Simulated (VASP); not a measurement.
# AlRu in VASP: a series of runs

Runs on AlRu. Level: PBEsol. Tasks: single point.

Program: VASP 6.6.1. These are calculated values, not measurements. Logs are shortened: lines on timing, memory, paths and dates and some standing lists are left out, and cuts for length are marked.

## (1) The cell of the first run

Symmetry: Pmma, No. 51, orthorhombic system. The conventional cell has a = 5.953 Å, b = 2.976 Å, c = 2.976 Å, α = 90.00°, β = 90.00°, γ = 90.00°. Within 3.3 Å of Al (site symmetry 2/m) lie 8 Ru at 2.53 to 2.62 Å and 6 Al at 2.98 Å. Ru (site symmetry mm2) has 8 Al at 2.53 to 2.62 Å and 6 Ru at 2.98 Å within 3.3 Å.

## (2) Single point, PBEsol (atoms displaced along a vibrational mode)

Input file INCAR:

```
  PREC = Accurate
  ENCUT = 520
  EDIFF = 1E-6
  ISMEAR = 0
  SIGMA = 0.15
  LREAL = F
  LASPH = T
  NELM = 80
  ALGO = Fast
  ISIF = 2
  LWAVE = F
  LCHARG = T
  GGA = PS
  LELF = T
  LVHAR = T
  NBANDS = 25
```

Input file KPOINTS:

```
regular mesh
0
Gamma
  16 16 8
```

Input file POSCAR:

```
AlRu
1.0
    2.9763250904      0.0000000000      0.0000000000
    0.0000000000      2.9763250904      0.0000000000
    0.0000000000      0.0000000000      5.9526501809
Al Ru
2 2
Direct
    0.0000000000      0.0000000000      0.0000000000
    0.0000000000      0.0000000000      0.5000000000
    0.4741291701      0.5000000000      0.2500000000
    0.5258708299      0.5000000000      0.7500000000
```

Potentials or basis: VASP PAW PBE potentials, release 64 (Al, Ru_pv).

On the command line:

```console
> cat potpaw_PBE.64/Al/POTCAR potpaw_PBE.64/Ru_pv/POTCAR > POTCAR
> mpirun -np 1 vasp_std > vasp.out
```

OUTCAR:

```text
PREC = Accurate
   ENCUT = 520
   EDIFF = 1E-6
   ISMEAR = 0
   LREAL = F
   LASPH = T
   NELM = 80
   ISIF = 2
   GGA = PS

 ion  position               nearest neighbor table
   1  0.000  0.000  0.000-   3 2.53   4 2.53   3 2.53   4 2.53   4 2.62   4 2.62   3 2.62   3 2.62
                             2 2.98   2 2.98
   2  0.000  0.000  0.500-   3 2.53   4 2.53   3 2.53   4 2.53   4 2.62   4 2.62   3 2.62   3 2.62
                             1 2.98   1 2.98
   3  0.474  0.500  0.250-   1 2.53   2 2.53   1 2.53   2 2.53   1 2.62   2 2.62   1 2.62   2 2.62
                             4 2.98   4 2.98
   4  0.526  0.500  0.750-   1 2.53   2 2.53   1 2.53   2 2.53   1 2.62   2 2.62   1 2.62   2 2.62
                             3 2.98   3 2.98

  LATTYP: Found a simple tetragonal cell.
 ALAT       =     2.9763250904
 C/A-ratio  =     2.0000000000

  Lattice vectors:

 A1 = (   2.9763250904,   0.0000000000,   0.0000000000)
 A2 = (   0.0000000000,   2.9763250904,   0.0000000000)
 A3 = (   0.0000000000,   0.0000000000,   5.9526501809)

Analysis of symmetry for initial positions (statically):
=====================================================================
 Subroutine PRICEL returns:
 Original cell was already a primitive cell.

 Routine SETGRP: Setting up the symmetry group for a
 simple tetragonal supercell.

 Subroutine GETGRP returns: Found  8 space group operations
 (whereof  4 operations were pure point group operations)
 out of a pool of 16 trial point group operations.

The static configuration has the point symmetry C_2h.
 The point group associated with its full space group is D_2h.

Analysis of symmetry for dynamics (positions and initial velocities):
=====================================================================
 Subroutine PRICEL returns:
 Original cell was already a primitive cell.

 Routine SETGRP: Setting up the symmetry group for a
 simple tetragonal supercell.

 Subroutine GETGRP returns: Found  8 space group operations
 (whereof  4 operations were pure point group operations)
 out of a pool of 16 trial point group operations.

The dynamic configuration has the point symmetry C_2h.
 The point group associated with its full space group is D_2h.

 Subroutine INISYM returns: Found  8 space group operations
 (whereof  4 operations are pure point group operations),
 and found     1 'primitive' translations

----------------------------------------------------------------------------------------

                                     Primitive cell

  volume of cell :      52.7316

  direct lattice vectors                    reciprocal lattice vectors
     2.976325090  0.000000000  0.000000000     0.335984803  0.000000000  0.000000000
     0.000000000  2.976325090  0.000000000     0.000000000  0.335984803  0.000000000
     0.000000000  0.000000000  5.952650181     0.000000000  0.000000000  0.167992402

  length of vectors
     2.976325090  2.976325090  5.952650181     0.335984803  0.335984803  0.167992402

  position of ions in fractional coordinates (direct lattice)
     0.000000000  0.000000000  0.000000000
     0.000000000  0.000000000  0.500000000
     0.474129170  0.500000000  0.250000000
     0.525870830  0.500000000  0.750000000

  ion indices of the primitive-cell ions
   primitive index   ion index
                 1           1
                 2           2
                 3           3
                 4           4

----------------------------------------------------------------------------------------

 KPOINTS: regular mesh

Automatic generation of k-mesh.
 Grid dimensions read from file:
 generate k-points for:   16   16    8

 Generating k-lattice:

  Cartesian coordinates                     Fractional coordinates (reciprocal lattice)
     0.020999050  0.000000000  0.000000000     0.062500000  0.000000000  0.000000000
     0.000000000  0.020999050  0.000000000     0.000000000  0.062500000  0.000000000
     0.000000000  0.000000000  0.020999050     0.000000000  0.000000000  0.125000000

  Length of vectors
     0.020999050  0.020999050  0.020999050

  Shift w.r.t. Gamma in fractional coordinates (k-lattice)
     0.000000000  0.000000000  0.000000000

 Subroutine IBZKPT returns following result:
 ===========================================

 Found    405 irreducible k-points:

 Following reciprocal coordinates:
            Coordinates               Weight
  0.000000  0.000000  0.000000      1.000000
  0.062500  0.000000  0.000000      2.000000
  0.000000  0.062500  0.000000      2.000000
  0.125000  0.000000  0.000000      2.000000
  0.000000  0.125000  0.000000      2.000000
  0.187500  0.000000  0.000000      2.000000
[... 16 lines left out ...]
  0.250000  0.062500  0.000000      4.000000
 -0.062500  0.250000  0.000000      4.000000
 [... further k-points ...]
   k-points           NKPTS =    405   k-points in BZ     NKDIM =    405   number of bands    NBANDS=     25
[... 69 lines left out ...]
  band No.  band energies     occupation
      1     -31.1192      2.00000
      2     -30.9024      2.00000
      3     -30.8991      2.00000
      4     -30.8965      2.00000
      5     -30.8836      2.00000
      6     -30.8785      2.00000
[... 17 lines left out ...]
     24      21.3220      0.00000
     25      21.9074      0.00000

 k-point     2 :       0.0625    0.0000    0.0000
  band No.  band energies     occupation
      1     -31.1181      2.00000
      2     -30.9051      2.00000
      3     -30.9017      2.00000
      4     -30.8984      2.00000
      5     -30.8868      2.00000
      6     -30.8829      2.00000
[... 17 lines left out ...]
     24      21.1963      0.00000
     25      21.7765      0.00000

 k-point     3 :       0.0000    0.0625    0.0000
  band No.  band energies     occupation
      1     -31.1181      2.00000
      2     -30.9110      2.00000
      3     -30.8984      2.00000
      4     -30.8958      2.00000
      5     -30.8919      2.00000
      6     -30.8778      2.00000
[... 17 lines left out ...]
     24      21.4105      0.00000
     25      21.4776      0.00000

 k-point     4 :       0.1250    0.0000    0.0000
  band No.  band energies     occupation
      1     -31.1149      2.00000
      2     -30.9296      2.00000
      3     -30.9102      2.00000
      4     -30.8996      2.00000
      5     -30.8964      2.00000
      6     -30.8808      2.00000
[... 17 lines left out ...]
     24      20.4043      0.00000
     25      21.3045      0.00000

 k-point     5 :       0.0000    0.1250    0.0000
  band No.  band energies     occupation
      1     -31.1150      2.00000
      2     -30.9356      2.00000
      3     -30.9153      2.00000
      4     -30.8963      2.00000
      5     -30.8937      2.00000
      6     -30.8757      2.00000
[... 17 lines left out ...]
     24      20.5049      0.00000
     25      21.1710      0.00000

 k-point     6 :       0.1875    0.0000    0.0000
  band No.  band energies     occupation
      1     -31.1103      2.00000
      2     -30.9662      2.00000
      3     -30.9451      2.00000
      4     -30.8965      2.00000
      5     -30.8934      2.00000
      6     -30.8776      2.00000
[... 17 lines left out ...]
     24      19.3187      0.00000
     25      20.6571      0.00000
[... 393 lines left out ...]
 k-point    21 :       0.1875    0.0625    0.0000
  band No.  band energies     occupation
      1     -31.1092      2.00000
      2     -30.9653      2.00000
      3     -30.9443      2.00000
      4     -30.9050      2.00000
      5     -30.8926      2.00000
      6     -30.8858      2.00000
[... 17 lines left out ...]
     24      19.4855      0.00000
     25      20.8821      0.00000

 k-point    22 :      -0.0625    0.1875    0.0000
  band No.  band energies     occupation
      1     -31.1093      2.00000
      2     -30.9713      2.00000
      3     -30.9496      2.00000
      4     -30.8991      2.00000
      5     -30.8925      2.00000
      6     -30.8807      2.00000
[... 17 lines left out ...]
     24      19.5393      0.00000
     25      20.8375      0.00000

 k-point    23 :       0.2500    0.0625    0.0000
  band No.  band energies     occupation
      1     -31.1037      2.00000
      2     -31.0081      2.00000
      3     -30.9852      2.00000
      4     -30.9013      2.00000
      5     -30.8890      2.00000
      6     -30.8821      2.00000
[... 17 lines left out ...]
     24      19.0943      0.00000
     25      20.2761      0.00000

 k-point    24 :      -0.0625    0.2500    0.0000
  band No.  band energies     occupation
      1     -31.1039      2.00000
      2     -31.0141      2.00000
      3     -30.9906      2.00000
      4     -30.8954      2.00000
      5     -30.8888      2.00000
      6     -30.8769      2.00000
[... 17 lines left out ...]
     24      19.0627      0.00000
     25      20.2553      0.00000

 [... further k-points ...]

------------------------ aborting loop because EDIFF is reached ----------------------------------------

  FORCE on cell =-STRESS in cart. coord.  units (eV):
  Direction    XX          YY          ZZ          XY          YZ          ZX
  --------------------------------------------------------------------------------------
  -------------------------------------------------------------------------------------
  Total        0.1527743      0.2451364      0.2488440      0.0000000      0.0000000      0.0000000
  in kB        4.6418363      7.4481303      7.5607813      0.0000000      0.0000000      0.0000000
  external PRESSURE =       6.5502493 kB  Pullay stress =       0.0000000 kB

 VOLUME and BASIS-vectors are now :
 -----------------------------------------------------------------------------
  energy-cutoff  :      520.00
  volume of cell :       52.73
      direct lattice vectors                 reciprocal lattice vectors
     2.976325090  0.000000000  0.000000000     0.335984803  0.000000000  0.000000000
     0.000000000  2.976325090  0.000000000     0.000000000  0.335984803  0.000000000
     0.000000000  0.000000000  5.952650181     0.000000000  0.000000000  0.167992402

 POSITION                                       TOTAL-FORCE (eV/Angst)
 -----------------------------------------------------------------------------------
      0.00000      0.00000      0.00000         0.000000      0.000000      0.000000
      0.00000      0.00000      2.97633         0.000000      0.000000      0.000000
      1.41116      1.48816      1.48816         0.763890      0.000000     -0.000000
      1.56516      1.48816      4.46449        -0.763890      0.000000      0.000000
 -----------------------------------------------------------------------------------
    total drift:                                0.000000      0.000000      0.000000

  FREE ENERGIE OF THE ION-ELECTRON SYSTEM (eV)
  ---------------------------------------------------
  free  energy   TOTEN  =       -30.9946586483 eV

  energy  without entropy=      -30.9567193940  energy(sigma->0) =      -30.97568902
```

Wall time 4.2 min (1 thread of Intel Xeon Platinum 8488C (Sapphire Rapids), shared host); peak memory 0.51 GiB.

Results:

| Property | Result |
| --- | --- |
| Free energy | -30.9947 eV |
| Pressure | 0.7 GPa |
| Largest force | 0.764 eV/Å |
| Band gap on the k mesh | zero (bands 17 and 18 overlap by 3.03 eV) |

Forces in eV/Å, atoms in the order of the input:
```
Al   0.000  0.000  0.000
Al   0.000  0.000  0.000
Ru   0.764  0.000  0.000
Ru  -0.764  0.000  0.000
```

Levels at points of the mesh, in eV from the Fermi level:
```
           k point  band 15  band 16  band 17  band 18  band 19  band 20
(0.00, 0.00, 0.00)     0.13     0.17     0.19     0.44     2.28     6.14
(0.50, 0.00, 0.00)    -1.20    -1.20    -1.17     0.42     1.52     2.35
(0.00, 0.50, 0.00)    -1.32    -1.21    -1.17     0.42     1.54     2.33
(0.50, 0.50, 0.00)    -1.23     1.56     1.65     1.66     2.78     4.08
(0.00, 0.00, 0.50)    -0.86    -0.86     0.31     0.31     3.17     3.17
(0.50, 0.00, 0.50)    -1.43    -1.43    -0.48    -0.48     2.18     2.18
(0.00, 0.50, 0.50)    -1.35    -1.35    -0.46    -0.46     2.17     2.17
(0.50, 0.50, 0.50)     1.60     1.60     1.84     1.84     1.89     1.89
```

Caveat: the cell differs from its parent crystal (atoms displaced along a vibrational mode); the PAW data sets were made with another functional, which shifts forces and pressure a little.

## (3) Single point, PBEsol (atoms displaced along several vibrational modes)

Input file INCAR:

```
SYSTEM = AlRu
PREC = Accurate ; ENCUT = 520
EDIFF = 1E-7 ; ISMEAR = 0
SIGMA = 0.15 ; LREAL = .False.
LASPH = .True. ; NELM = 60
ALGO = Fast ; ISIF = 2
LWAVE = .False. ; LCHARG = .False.
GGA = PS ; NBANDS = 25
```

Input file KPOINTS:

```
Automatic mesh
0
Gamma
  16 16 8
  0 0 0
```

Input file POSCAR:

```
AlRu
1.0
    2.9763250904      0.0000000000      0.0000000000
    0.0000000000      2.9763250904      0.0000000000
    0.0000000000      0.0000000000      5.9526501809
Al Ru
2 2
Direct
    0.0000000000      0.0000000000     -0.0049053781
    0.0000000000      0.0000000000      0.5049053781
    0.4793033361      0.5000000000      0.2500000000
    0.5206966639      0.5000000000      0.7500000000
```

Potentials or basis: VASP PAW PBE potentials, release 64 (Al, Ru_pv).

On the command line:

```console
> cat potpaw_PBE.64/Al/POTCAR potpaw_PBE.64/Ru_pv/POTCAR > POTCAR
> mpirun -np 1 vasp_std > vasp.out
```

Run time: 6.6 min. Hardware: 1 thread of Intel Xeon Platinum 8488C (Sapphire Rapids), shared host; peak memory 0.51 GiB.

It converged, with:

```yaml
Free_energy: -31.0062 eV
Pressure: 0.6 GPa
Largest_force: 0.662 eV/Å
Band_gap_on_the_k_mesh: zero (bands 17 and 18 overlap by 2.97 eV)
```

Forces in eV/Å, atoms in the order of the input:
```
Al   0.045  0.000  0.333
Al   0.045  0.000 -0.333
Ru   0.572  0.000  0.000
Ru  -0.662  0.000  0.000
```

Stress tensor (GPa, compression positive):
```
0.43 0.00 0.00
0.00 0.61 0.00
0.00 0.00 0.67
```

Levels at points of the mesh, in eV from the Fermi level:
```
           k point  band 13  band 14  band 15  band 16  band 17  band 18  band 19  band 20  band 21  band 22
(0.00, 0.00, 0.00)    -1.65    -1.62     0.15     0.17     0.17     0.45     2.29     6.14     6.14     6.20
(0.50, 0.00, 0.00)    -1.66    -1.37    -1.23    -1.21    -1.19     0.43     1.53     2.34     5.31     6.40
(0.00, 0.50, 0.00)    -1.66    -1.40    -1.35    -1.20    -1.18     0.43     1.54     2.32     5.34     6.43
(0.50, 0.50, 0.00)    -1.38    -1.25    -1.22     1.55     1.65     1.65     2.74     4.09     4.12     4.15
(0.00, 0.00, 0.50)    -0.92    -0.90    -0.84    -0.83     0.26     0.35     3.14     3.19     7.87     7.99
(0.50, 0.00, 0.50)    -1.64    -1.52    -1.50    -1.36    -0.52    -0.44     2.15     2.19     7.12     7.27
(0.00, 0.50, 0.50)    -1.77    -1.62    -1.46    -1.30    -0.50    -0.43     2.15     2.19     7.30     7.48
(0.50, 0.50, 0.50)    -1.42    -1.39     1.58     1.62     1.76     1.79     1.96     1.99     4.67     4.76
```

Caveat: the cell differs from its parent crystal (atoms displaced along several vibrational modes); the PAW data sets were made with another functional, which shifts forces and pressure a little.

## (4) Single point, PBEsol (atoms displaced along a vibrational mode)

Input file INCAR:

```
SYSTEM = AlRu
ALGO = Fast
EDIFF = 1E-6
ENCUT = 520
GGA = PS
ISIF = 2
ISMEAR = 0
LASPH = .TRUE.
LCHARG = .FALSE.
LREAL = .FALSE.
LWAVE = .FALSE.
NBANDS = 25
NELM = 80
PREC = Accurate
SIGMA = 0.15
```

Input file KPOINTS:

```
k-points
0
G
  16 16 8
  0 0 0
```

Input file POSCAR:

```
AlRu
1.0
    2.9763250904      0.0000000000      0.0000000000
    0.0000000000      2.9763250904      0.0000000000
    0.0000000000      0.0000000000      5.9526501809
Al Ru
2 2
Direct
    0.0000000000      0.0000000000      0.0000000000
    0.0000000000      0.0000000000      0.5000000000
    0.4896516681      0.5000000000      0.2500000000
    0.5103483319      0.5000000000      0.7500000000
```

On the command line:

```console
> cat potpaw_PBE.64/Al/POTCAR potpaw_PBE.64/Ru_pv/POTCAR > POTCAR
> mpirun -np 1 vasp_std > vasp.out
```

Run time: 4.8 min. Hardware: 1 thread of Intel Xeon Platinum 8488C (Sapphire Rapids), shared host; peak memory 0.51 GiB.

The run converged. Its results:

* Free energy: -31.0445 eV
* Pressure: 0.2 GPa
* Largest force: 0.310 eV/Å
* Band gap on the k mesh: zero (bands 17 and 18 overlap by 3.18 eV)

Forces in eV/Å, atoms in the order of the input:
```
Al   0.000  0.000  0.000
Al   0.000  0.000  0.000
Ru   0.310  0.000  0.000
Ru  -0.310  0.000  0.000
```

Levels at points of the mesh, in eV from the Fermi level:
```csv
k point,band 14,band 15,band 16,band 17,band 18,band 19,band 20,band 21
"(0.00, 0.00, 0.00)",-1.64,0.17,0.18,0.18,0.44,2.31,6.13,6.13
"(0.50, 0.00, 0.00)",-1.39,-1.34,-1.21,-1.21,0.44,1.55,2.33,5.35
"(0.00, 0.50, 0.00)",-1.40,-1.38,-1.21,-1.20,0.44,1.55,2.32,5.35
"(0.50, 0.50, 0.00)",-1.22,-1.21,1.55,1.65,1.65,2.70,4.11,4.12
"(0.00, 0.00, 0.50)",-0.88,-0.87,-0.87,0.31,0.31,3.15,3.15,8.06
"(0.50, 0.00, 0.50)",-1.63,-1.44,-1.44,-0.48,-0.48,2.17,2.17,7.33
"(0.00, 0.50, 0.50)",-1.66,-1.42,-1.42,-0.48,-0.48,2.17,2.17,7.45
"(0.50, 0.50, 0.50)",-1.42,1.60,1.60,1.89,1.89,1.89,1.89,4.68
```

Caveat: the cell differs from its parent crystal (atoms displaced along a vibrational mode); the PAW data sets were made with another functional, which shifts forces and pressure a little.

## (5) The runs side by side

| cell | further INCAR settings | gap on the mesh (eV) | pressure (GPa) | largest force (eV/Å) |
| --- | --- | --- | --- | --- |
| as given, atomic positions A | ALGO = Fast; EDIFF = 1e-06; NBANDS = 25 | none | 0.7 | 0.76 |
| as given, atomic positions B | ALGO = Fast; EDIFF = 1e-07; NBANDS = 25 | none | 0.6 | 0.66 |
| as given, atomic positions C | ALGO = Fast; EDIFF = 1e-06; NBANDS = 25 | none | 0.2 | 0.31 |

Alike in all rows: task single point; level PBEsol; potentials or basis VASP PAW PBE potentials, release 64 (Al, Ru_pv); no spin polarisation; k mesh 16 × 16 × 8; cutoff (eV) 520; smearing gaussian 0.15 eV.

Caveats: the PAW data sets were made with another functional, which shifts forces and pressure a little.

Absolute energies hang on the potentials; compare differences alone.
